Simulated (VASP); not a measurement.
# Ni3O4 (C2/m) in VASP: single point with PBEsol

Aim: the single point of Ni3O4 with PBEsol.

Program: VASP 6.6.1. These are calculated values, not measurements. Logs are shortened: lines on timing, memory, paths and dates and some standing lists are left out, and cuts for length are marked.

### 1 The cell of the first run

It takes space group C2/m (No. 12, monoclinic). Conventional cell: a = 7.848 Å, b = 5.848 Å, c = 2.847 Å, α = 90.00°, β = 90.00°, γ = 90.00°. Within 2.6 Å of Ni (site symmetry -1) lie 6 O at 1.95 to 2.14 Å. Ni (site symmetry 2/m) has 6 O at 1.87 to 1.89 Å within 2.5 Å. Within 2.6 Å of O (site symmetry 2) lie 4 Ni at 1.89 to 1.97 Å and 3 O at 2.48 to 2.58 Å. Within 2.6 Å of O (site symmetry m) lie 5 Ni at 1.87 to 2.14 Å and 2 O at 2.58 Å.

### 2 Single point, PBEsol (atoms displaced along a vibrational mode)

Input file INCAR:

```
  ALGO = Fast
  EDIFF = 1E-7
  ENCUT = 520
  GGA = PS
  ISIF = 2
  ISMEAR = 0
  LASPH = True
  LCHARG = False
  LREAL = False
  LWAVE = False
  NBANDS = 36
  NELM = 60
  PREC = Accurate
  SIGMA = 0.15
```

Input file KPOINTS:

```
k-points
0
Gamma
  8 8 14
```

Input file POSCAR:

```
Ni3O4
1.0
    2.9242323582     -3.9238236797      0.0000000000
    2.9242323582      3.9238236797      0.0000000000
    0.0000000000      0.0000000000      2.8472645958
Ni O
3 4
Direct
    0.5000000000      0.0000000000      0.5000000000
    0.0000000000      0.5000000000      0.5000000000
    0.0000000000      0.0000000000      0.0000000000
    0.7878888826      0.7878888826      0.5000000000
    0.2121111174      0.2121111174      0.5000000000
    0.2371644473      0.7628355527      0.0456578571
    0.7628355527      0.2371644473     -0.0456578571
```

Potentials or basis: VASP PAW PBE potentials, release 64 (Ni, O).

Run with:

```sh
$ cat potpaw_PBE.64/Ni/POTCAR potpaw_PBE.64/O/POTCAR > POTCAR
$ mpirun -np 1 vasp_std > vasp.out
```

OUTCAR:

```text
EDIFF = 1E-7
   ENCUT = 520
   GGA = PS
   ISIF = 2
   ISMEAR = 0
   LASPH = True
   LREAL = False
   NELM = 60
   PREC = Accurate

 ion  position               nearest neighbor table
   1  0.500  0.000  0.500-   6 1.95   7 1.95   4 1.97   5 1.97   6 2.14   7 2.14   3 2.83   3 2.83
                             3 2.83   3 2.83   2 2.92   2 2.92
   2  0.000  0.500  0.500-   6 1.95   7 1.95   4 1.97   5 1.97   6 2.14   7 2.14   3 2.83   3 2.83
                             3 2.83   3 2.83   1 2.92   1 2.92
   3  0.000  0.000  0.000-   6 1.87   7 1.87   4 1.89   5 1.89   4 1.89   5 1.89   1 2.83   2 2.83
                             1 2.83   2 2.83   2 2.83   2 2.83   1 2.83   1 2.83
   4  0.788  0.788  0.500-   3 1.89   3 1.89   1 1.97   2 1.97
   5  0.212  0.212  0.500-   3 1.89   3 1.89   1 1.97   2 1.97
   6  0.237  0.763  0.046-   3 1.87   2 1.95   1 1.95   1 2.14   2 2.14
   7  0.763  0.237  0.954-   3 1.87   2 1.95   1 1.95   2 2.14   1 2.14

  LATTYP: Found a base centered orthorhombic cell.
 ALAT       =     5.8484647164
 B/A-ratio  =     1.3418303332
 C/A-ratio  =     0.4868396637

  Lattice vectors:

 A1 = (   2.9242323582,  -3.9238236797,   0.0000000000)
 A2 = (   2.9242323582,   3.9238236797,   0.0000000000)
 A3 = (   0.0000000000,   0.0000000000,   2.8472645958)

Analysis of symmetry for initial positions (statically):
=====================================================================
 Subroutine PRICEL returns:
 Original cell was already a primitive cell.

 Routine SETGRP: Setting up the symmetry group for a
 base centered orthorhombic supercell.

 Subroutine GETGRP returns: Found  4 space group operations
 (whereof  4 operations were pure point group operations)
 out of a pool of  8 trial point group operations.

The static configuration has the point symmetry C_2h.

Analysis of symmetry for dynamics (positions and initial velocities):
=====================================================================
 Subroutine PRICEL returns:
 Original cell was already a primitive cell.

 Routine SETGRP: Setting up the symmetry group for a
 base centered orthorhombic supercell.

 Subroutine GETGRP returns: Found  4 space group operations
 (whereof  4 operations were pure point group operations)
 out of a pool of  8 trial point group operations.

The dynamic configuration has the point symmetry C_2h.

 Subroutine INISYM returns: Found  4 space group operations
[... 110 lines left out ...]
   NSW    =      0    number of steps for IOM
   IBRION =     -1    ionic relax: 0-MD 1-quasi-New 2-CG
   NFREE  =      0    steps in history (QN), initial steepest desc. (CG)
   ISIF   =      2    stress and relaxation
   ISYM   =      2    0-nonsym 1-usesym 2-fastsym
   POTIM  = 0.5000    time-step for ionic-motion
   TEBEG  =    0.0;   TEEND  =   0.0 temperature during run
   PSTRESS=    0.0 pullay stress
   NELECT =      54.0000    total number of electrons
   NUPDOWN=      -1.0000    fix difference up-down
   EMIN   =  10.00;   EMAX   =-10.00  energy-range for DOS
   EFERMI =   0.00;   METHOD = LEGACY
   ISMEAR =     0;   SIGMA  =   0.15  broadening in eV -4-tet -1-fermi 0-gaus
   EFERMI_NEDOS =   21; number of points for ismear=-14 and -15
   IALGO  =     68    algorithm
   IMIX   =      4    mixing-type and parameters
     AMIX     =   0.40;   BMIX     =  1.00
     AMIX_MAG =   1.60;   BMIX_MAG =  1.00
  volume/ion in A,a.u.               =       9.33        62.99
  Fermi-wavevector in a.u.,A,eV,Ry     =   1.536313  2.903210 32.113252  2.360257
  Thomas-Fermi vector in A             =   2.642979
   LORBIT       =      0    0 simple, 1 ext, 2 COOP (PROOUT), +10 PAW based schemes
   GGA     = PS    functional components
   LHFCALC =     F    Hartree Fock is set to
   AEXX    =    0.0000 exact exchange contribution
   IVDW    =     0    specifies the selected vdW correction
   LEPSILON=     F    determine dielectric tensor
   LRPA    =     F    only Hartree local field effects (RPA)
 non-spin polarized calculation
 RMM-DIIS sequential band-by-band and
 Gauss-broadening in eV      SIGMA  =   0.15
  energy-cutoff  :      520.00
  volume of cell :       65.34
 maximum number of plane-waves:      1781
   NGX = 19   NGY = 19   NGZ = 11

 number of electron      54.0000037 magnetization

 Free energy of the ion-electron system (eV)
  ---------------------------------------------------
  ext. energy  EPLUGINS =         0.00000000
  ---------------------------------------------------
  free energy    TOTEN  =       -44.25635220 eV

  energy without entropy =      -44.20545108  energy(sigma->0) =      -44.23090164

 E-fermi :   6.4317     XC(G=0): -12.2404

 val. band max:        6.4296729002   @ k =   0.3750   0.1250   0.3571
 cond. band min:       6.4353918390   @ k =   0.5000   0.5000   0.0714
 fundamental gap:      0.0057189387
 Fermi energy:         6.4316551344

 k-point     1 :       0.0000    0.0000    0.0000
  band No.  band energies     occupation
      1     -14.5012      2.00000
      2     -12.7502      2.00000
      3     -12.5576      2.00000
      4     -12.4195      2.00000
      5      -2.2303      2.00000
      6      -1.3644      2.00000
[... 925 lines left out ...]
     35      16.0043      0.00000
     36      17.5411      0.00000

 [... further k-points ...]

------------------------ aborting loop because EDIFF is reached ----------------------------------------

  FORCE on cell =-STRESS in cart. coord.  units (eV):
  Direction    XX          YY          ZZ          XY          YZ          ZX
  --------------------------------------------------------------------------------------
  -------------------------------------------------------------------------------------
  Total        0.5539367     -0.0687017      0.8050721      0.0000000      0.9883383      0.0000000
  in kB       13.5828702     -1.6846091     19.7408636      0.0000000     24.2346650      0.0000000
  external PRESSURE =      10.5463749 kB  Pullay stress =       0.0000000 kB

 VOLUME and BASIS-vectors are now :
 -----------------------------------------------------------------------------
  energy-cutoff  :      520.00
  volume of cell :       65.34
      direct lattice vectors                 reciprocal lattice vectors
     2.924232358 -3.923823680  0.000000000     0.170985045 -0.127426725  0.000000000
     2.924232358  3.923823680  0.000000000     0.170985045  0.127426725  0.000000000
     0.000000000  0.000000000  2.847264596     0.000000000  0.000000000  0.351214285

 POSITION                                       TOTAL-FORCE (eV/Angst)
 -----------------------------------------------------------------------------------
      1.46212     -1.96191      1.42363        -0.000000      0.000000      0.000000
      1.46212      1.96191      1.42363         0.000000      0.000000      0.000000
      0.00000      0.00000      0.00000         0.000000      0.000000      0.000000
      4.60794      0.00000      1.42363        -0.064413      0.000000      0.000000
      1.24052      0.00000      1.42363         0.064413      0.000000      0.000000
      2.92423      2.06264      0.13000         0.000000     -0.061838     -0.055592
      2.92423     -2.06264      2.71726         0.000000      0.061838      0.055592
 -----------------------------------------------------------------------------------
    total drift:                                0.000000      0.000000      0.000000

  FREE ENERGIE OF THE ION-ELECTRON SYSTEM (eV)
  ---------------------------------------------------
  free  energy   TOTEN  =       -44.2563522017 eV

  energy  without entropy=      -44.2054510789  energy(sigma->0) =      -44.23090164
```

stdout:

```text
POSCAR found type information on POSCAR NiO
 POSCAR found :  2 types and       7 ions
 scaLAPACK will be used
 -----------------------------------------------------------------------------
|                                                                             |
|                                                                             |
|     You enforced a specific xc type in the INCAR file but a different       |
|     I HOPE YOU KNOW WHAT YOU ARE DOING!                                     |
|                                                                             |
 -----------------------------------------------------------------------------

 LDA part: xc-table for (Slater+PW92), standard interpolation
 POSCAR, INCAR and KPOINTS ok, starting setup
 FFT: planning ... GRIDC
 FFT: planning ... GRID_SOFT
 FFT: planning ... GRID
 WAVECAR not read
 entering main loop
```

It took 14 min on 1 thread of Oxide Virtual Turin-like, shared host; peak memory 0.49 GiB.

What came out:

```
Free energy            : -44.2564 eV
Pressure               : 1.1 GPa
Largest force          : 0.083 eV/Å
Band gap on the k mesh : zero (bands 27 and 28 overlap by 0.36 eV)
```

Forces on the atoms (eV/Å):
```
Ni   0.000  0.000  0.000
Ni   0.000  0.000  0.000
Ni   0.000  0.000  0.000
O   -0.064  0.000  0.000
O    0.064  0.000  0.000
O    0.000 -0.062 -0.056
O    0.000  0.062  0.056
```

Stress tensor (GPa, compression positive):
```
 1.36  0.00  0.00
 0.00 -0.17  2.42
 0.00  2.42  1.97
```

Levels at points of the mesh, in eV from the Fermi level:
| k point | band 23 | band 24 | band 25 | band 26 | band 27 | band 28 | band 29 | band 30 | band 31 | band 32 |
| --- | --- | --- | --- | --- | --- | --- | --- | --- | --- | --- |
| (0.00, 0.00, 0.00) | -1.37 | -1.33 | -1.08 | -0.94 | -0.73 | 0.73 | 1.04 | 1.33 | 1.75 | 3.90 |
| (0.50, 0.00, 0.00) | -1.10 | -1.02 | -0.93 | -0.11 | 0.10 | 0.21 | 0.33 | 0.80 | 0.89 | 6.23 |
| (0.50, 0.50, 0.00) | -1.13 | -0.98 | -0.94 | -0.75 | -0.32 | -0.11 | -0.10 | 0.71 | 1.34 | 7.12 |
| (0.00, 0.00, 0.50) | -1.08 | -0.95 | -0.86 | -0.54 | -0.22 | 0.08 | 0.17 | 0.31 | 1.50 | 8.32 |
| (0.50, 0.00, 0.50) | -1.14 | -0.81 | -0.78 | 0.03 | 0.15 | 0.25 | 0.25 | 0.52 | 0.66 | 8.89 |
| (0.50, 0.50, 0.50) | -1.03 | -1.02 | -0.84 | -0.79 | -0.66 | 0.65 | 0.78 | 1.48 | 1.72 | 6.96 |

Caveat: the cell differs from its parent crystal (atoms displaced along a vibrational mode); the PAW data sets were made with another functional, which shifts forces and pressure a little; the run has no spin polarisation; semilocal functionals often make such compounds metallic where correlation or magnetic order opens a gap, which also shifts bond lengths. Spin polarisation is off, so any magnetic state and its effect on volume and gap are missing.
